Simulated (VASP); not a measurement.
# SnO2 (Cm) in VASP: further runs, part 2 of 2

VASP 6.6.1. The steps go on from the part before.

**4. Single point, PBEsol (atom 3 (O) moved by -0.870 Å along [0 1 0] and +0.870 Å along [0 0 1])**

The input, INCAR:

```
SYSTEM = SnO2
ALGO     = Normal         ! electronic algorithm
EDIFF    = 1E-7           ! SCF threshold, eV
ENCUT    = 520            ! plane-wave cutoff, eV
GGA      = PS             ! functional
ISIF     = 2              ! what is computed and relaxed
ISMEAR   = 0              ! smearing method
LASPH    = .TRUE.         ! aspherical terms in the spheres
LCHARG   = .FALSE.        ! write CHGCAR
LREAL    = .FALSE.        ! projectors in reciprocal space
LWAVE    = .FALSE.        ! write WAVECAR
NBANDS   = 35             ! bands
NELM     = 80             ! most SCF steps
PREC     = Accurate       ! precision mode
SIGMA    = 0.05           ! smearing width, eV
```

The input, KPOINTS:

```
k-points
0
G
  10 10 10
  0 0 0
```

The input, POSCAR:

```
SnO2
1.0
   -2.0054999738      2.0054999738      5.1227446880
    2.0054999738     -2.0054999738      5.1227446880
    2.0054999738      2.0054999738     -5.1227446880
Sn O
2 4
Direct
    0.7500000000      0.2500000000      0.5000000000
    0.0000000000      0.0000000000      0.0000000000
    0.6650931200      0.8819966381     -0.2169035182
    0.9529187786      0.4529187786      0.5000000000
    0.2029187786      0.2029187786      0.0000000000
    0.5470812214      0.0470812214      0.5000000000
```

Potentials or basis: VASP PAW PBE potentials, release 64 (Sn_d, O).

On the command line:

```bash
> cat potpaw_PBE.64/Sn_d/POTCAR potpaw_PBE.64/O/POTCAR > POTCAR
> mpirun -np 1 vasp_std > vasp.out
```

OUTCAR:

```text
SYSTEM = SnO2
   EDIFF = 1E-7
   ENCUT = 520
   GGA = PS
   ISIF = 2
   ISMEAR = 0
   LASPH = .TRUE.
   LREAL = .FALSE.
   NELM = 80
   PREC = Accurate

 ion  position               nearest neighbor table
   1  0.750  0.250  0.500-   5 2.06   5 2.06   6 2.08   4 2.08   3 2.57   3 2.57   2 3.25   2 3.25
                             2 3.25   2 3.25
   2  0.000  0.000  0.000-   3 1.49   6 2.06   4 2.06   6 2.06   4 2.06   5 2.08   1 3.25   1 3.25
                             1 3.25   1 3.25
   3  0.665  0.882  0.783-   2 1.49   1 2.57   1 2.57
   4  0.953  0.453  0.500-   2 2.06   2 2.06   1 2.08
   5  0.203  0.203  0.000-   1 2.06   1 2.06   2 2.08
   6  0.547  0.047  0.500-   2 2.06   2 2.06   1 2.08

  LATTYP: Found a body centered tetragonal cell.
 ALAT       =     4.0109999476
 C/A-ratio  =     2.5543479207

  Lattice vectors:

 A1 = (  -2.0054999738,   2.0054999738,   5.1227446880)
 A2 = (   2.0054999738,  -2.0054999738,   5.1227446880)
 A3 = (   2.0054999738,   2.0054999738,  -5.1227446880)

Analysis of symmetry for initial positions (statically):
=====================================================================
 Subroutine PRICEL returns:
 Original cell was already a primitive cell.

 Routine SETGRP: Setting up the symmetry group for a
 body centered tetragonal supercell.

 Subroutine GETGRP returns: Found  2 space group operations
 (whereof  2 operations were pure point group operations)
 out of a pool of 16 trial point group operations.

The static configuration has the point symmetry C_1h.

Analysis of symmetry for dynamics (positions and initial velocities):
=====================================================================
 Subroutine PRICEL returns:
 Original cell was already a primitive cell.

 Routine SETGRP: Setting up the symmetry group for a
 body centered tetragonal supercell.

 Subroutine GETGRP returns: Found  2 space group operations
[... 133 lines left out ...]
  Fermi-wavevector in a.u.,A,eV,Ry     =   1.404128  2.653417 26.824901  1.971575
  Thomas-Fermi vector in A             =   2.526720
   LORBIT       =      0    0 simple, 1 ext, 2 COOP (PROOUT), +10 PAW based schemes
   GGA     = PS    functional components
   LHFCALC =     F    Hartree Fock is set to
   AEXX    =    0.0000 exact exchange contribution
   IVDW    =     0    specifies the selected vdW correction
   LEPSILON=     F    determine dielectric tensor
   LRPA    =     F    only Hartree local field effects (RPA)
 non-spin polarized calculation
 Gauss-broadening in eV      SIGMA  =   0.05
  energy-cutoff  :      520.00
  volume of cell :       82.42
 maximum number of plane-waves:      2260
 NGX is ok and might be reduce to    48

 number of electron      52.0000004 magnetization

 Free energy of the ion-electron system (eV)
  ---------------------------------------------------
  ext. energy  EPLUGINS =         0.00000000
  ---------------------------------------------------
  free energy    TOTEN  =       -30.18725570 eV

  energy without entropy =      -30.18711192  energy(sigma->0) =      -30.18718381

 E-fermi :   5.0834     XC(G=0): -10.5047

 val. band max:        5.0384834398   @ k =  -0.3000   0.4000   0.3000
 cond. band min:       5.2331828485   @ k =   0.1000   0.0000   0.0000
 fundamental gap:      0.1946994087
 Fermi energy:         5.0834120683

 k-point     1 :       0.0000    0.0000    0.0000
  band No.  band energies     occupation
      1     -18.4416      2.00000
      2     -16.6445      2.00000
      3     -16.4174      2.00000
      4     -16.0631      2.00000
      5     -16.0292      2.00000
      6     -15.9014      2.00000
[... 901 lines left out ...]
     34      15.7190      0.00000
     35      16.8263      0.00000

 [... further k-points ...]

------------------------ aborting loop because EDIFF is reached ----------------------------------------

  FORCE on cell =-STRESS in cart. coord.  units (eV):
  Direction    XX          YY          ZZ          XY          YZ          ZX
  --------------------------------------------------------------------------------------
  -------------------------------------------------------------------------------------
  Total        6.9938237     19.1782554     31.3023575      0.0000000     20.4093079      0.0000000
  in kB      135.9619047    372.8306913    608.5266536      0.0000000    396.7626990      0.0000000
  external PRESSURE =     372.4397499 kB  Pullay stress =       0.0000000 kB

 VOLUME and BASIS-vectors are now :
 -----------------------------------------------------------------------------
  energy-cutoff  :      520.00
  volume of cell :       82.42
      direct lattice vectors                 reciprocal lattice vectors
    -2.005499974  2.005499974  5.122744688     0.000000000  0.249314389  0.097603927
     2.005499974 -2.005499974  5.122744688     0.249314389  0.000000000  0.097603927
     2.005499974  2.005499974 -5.122744688     0.249314389  0.249314389  0.000000000

 POSITION                                       TOTAL-FORCE (eV/Angst)
 -----------------------------------------------------------------------------------
      0.00000      2.00550      2.56137         0.000000     -1.388344      1.982168
      0.00000      0.00000      0.00000         0.000000     17.447764     23.305547
      2.00550      1.13550      3.91374        -0.000000    -15.031715    -29.372734
      0.00000      2.00550      4.64037         0.000000      1.903227      0.223327
      0.00000      0.00000      2.07900         0.000000     -0.677869      0.207885
      0.00000      2.00550      0.48237         0.000000     -2.253063      3.653806
 -----------------------------------------------------------------------------------
    total drift:                                0.000000      0.000158     -0.000131

  FREE ENERGIE OF THE ION-ELECTRON SYSTEM (eV)
  ---------------------------------------------------
  free  energy   TOTEN  =       -30.1872557010 eV

  energy  without entropy=      -30.1871119152  energy(sigma->0) =      -30.18718381
```

OSZICAR:

```text
N       E                     dE             d eps       ncg     rms          rms(c)
DAV:   1     0.656107492147E+03    0.65611E+03   -0.25574E+04 21564   0.223E+03
DAV:   2     0.674912716998E+02   -0.58862E+03   -0.55389E+03 21666   0.609E+02
DAV:   3    -0.332115189628E+02   -0.10070E+03   -0.98680E+02 21313   0.212E+02
DAV:   4    -0.386121373667E+02   -0.54006E+01   -0.53645E+01 24188   0.545E+01
DAV:   5    -0.387555670754E+02   -0.14343E+00   -0.14329E+00 23894   0.920E+00    0.187E+01
DAV:   6    -0.302685458230E+02    0.84870E+01   -0.26715E+01 31396   0.842E+01    0.778E+00
DAV:   7    -0.303118470643E+02   -0.43301E-01   -0.38033E+00 21294   0.127E+01    0.401E+00
DAV:   8    -0.302112492840E+02    0.10060E+00   -0.30148E-01 26911   0.545E+00    0.158E+00
DAV:   9    -0.301866485364E+02    0.24601E-01   -0.59030E-02 26568   0.234E+00    0.305E-01
DAV:  10    -0.301865934927E+02    0.55044E-04   -0.13144E-02 29545   0.127E+00    0.191E-01
DAV:  11    -0.301870446554E+02   -0.45116E-03   -0.28662E-03 25777   0.490E-01    0.873E-02
DAV:  12    -0.301872140127E+02   -0.16936E-03   -0.42963E-04 21977   0.157E-01    0.358E-02
DAV:  13    -0.301872489300E+02   -0.34917E-04   -0.73528E-05 26646   0.943E-02    0.147E-02
DAV:  14    -0.301872551192E+02   -0.61892E-05   -0.16200E-05 26963   0.359E-02    0.416E-03
DAV:  15    -0.301872556117E+02   -0.49241E-06   -0.27646E-06 26396   0.137E-02    0.231E-03
DAV:  16    -0.301872557010E+02   -0.89306E-07   -0.51161E-07 21519   0.898E-03
   1 F= -.30187256E+02 E0= -.30187184E+02  d E =-.143786E-03
```

stdout:

```text
POSCAR found type information on POSCAR SnO
 POSCAR found :  2 types and       6 ions
 scaLAPACK will be used
 -----------------------------------------------------------------------------
|                                                                             |
|                                                                             |
|     You enforced a specific xc type in the INCAR file but a different       |
|     I HOPE YOU KNOW WHAT YOU ARE DOING!                                     |
|                                                                             |
 -----------------------------------------------------------------------------

 LDA part: xc-table for (Slater+PW92), standard interpolation
 POSCAR, INCAR and KPOINTS ok, starting setup
 FFT: planning ... GRIDC
 FFT: planning ... GRID_SOFT
 FFT: planning ... GRID
 WAVECAR not read
 entering main loop
```

It took 20 min on 1 thread of AMD EPYC 9R45 (Zen 5), shared host; peak memory 0.74 GiB.

Results:

| Quantity | Value |
| --- | --- |
| Free energy | -30.1873 eV |
| Pressure | 37.2 GPa |
| Largest force | 32.996 eV/Å |
| Band gap on the k mesh | zero (bands 26 and 27 overlap by 0.06 eV) |

Forces in eV/Å, atoms in the order of the input:
```
Sn    0.000  -1.388   1.982
Sn    0.000  17.448  23.306
O     0.000 -15.032 -29.373
O     0.000   1.903   0.223
O     0.000  -0.678   0.208
O     0.000  -2.253   3.654
```

Levels at points of the mesh, in eV from the Fermi level:
| k point | band 23 | band 24 | band 25 | band 26 | band 27 | band 28 | band 29 | band 30 |
| --- | --- | --- | --- | --- | --- | --- | --- | --- |
| (0.00, 0.00, 0.00) | -1.67 | -1.35 | -0.65 | -0.47 | -0.10 | 4.62 | 5.74 | 6.98 |
| (0.50, 0.00, 0.00) | -1.86 | -1.29 | -0.87 | -0.52 | 2.27 | 4.79 | 5.50 | 6.38 |
| (0.00, 0.50, 0.00) | -1.86 | -1.11 | -0.61 | -0.34 | 1.75 | 3.49 | 5.32 | 6.96 |
| (0.00, 0.50, 0.50) | -2.13 | -1.64 | -0.65 | -0.62 | 2.79 | 4.44 | 5.40 | 6.32 |
| (0.50, 0.50, 0.00) | -1.61 | -1.09 | -0.51 | -0.49 | 2.81 | 3.15 | 6.45 | 6.84 |
| (0.50, 0.50, 0.50) | -1.67 | -1.43 | -1.28 | -0.75 | 2.26 | 4.35 | 5.49 | 6.13 |

Caveat: the cell differs from its parent crystal (atom 3 (O) moved by -0.870 Å along [0 1 0] and +0.870 Å along [0 0 1]); the stress differs along the axes, from 14 to 61 GPa; semilocal functionals underestimate gaps, and a narrow one can read as zero; the PAW data sets were made with another functional, which shifts forces and pressure a little; spin-orbit coupling is left out, which moves the levels of the heavy elements.

**5. The runs side by side**

```tsv
cell	gap on the mesh (eV)	pressure (GPa)	largest force (eV/Å)
as given, atomic positions A	none	-0.1	4.66
as given, atomic positions B	0.09	83.0	96.34
as given, atomic positions C	none	37.2	33.00
```

Alike in all rows: task single point; level PBEsol; potentials or basis VASP PAW PBE potentials, release 64 (Sn_d, O); no spin polarisation; k mesh 10 × 10 × 10; cutoff (eV) 520; smearing gaussian 0.05 eV.

Caveats: semilocal functionals underestimate gaps, and a narrow one can read as zero; the PAW data sets were made with another functional, which shifts forces and pressure a little; spin-orbit coupling is left out, which moves the levels of the heavy elements; atoms lie so close that the PAW spheres overlap strongly, which falsifies energies and pressures (at least some runs); the stress differs along the axes, from 23 to 203 GPa (at least some runs); the stress differs along the axes, from 14 to 61 GPa (at least some runs).

Absolute energies hang on the potentials; compare differences alone.

The gap in the log of VASP goes by the Fermi energy; the results here count the filled bands.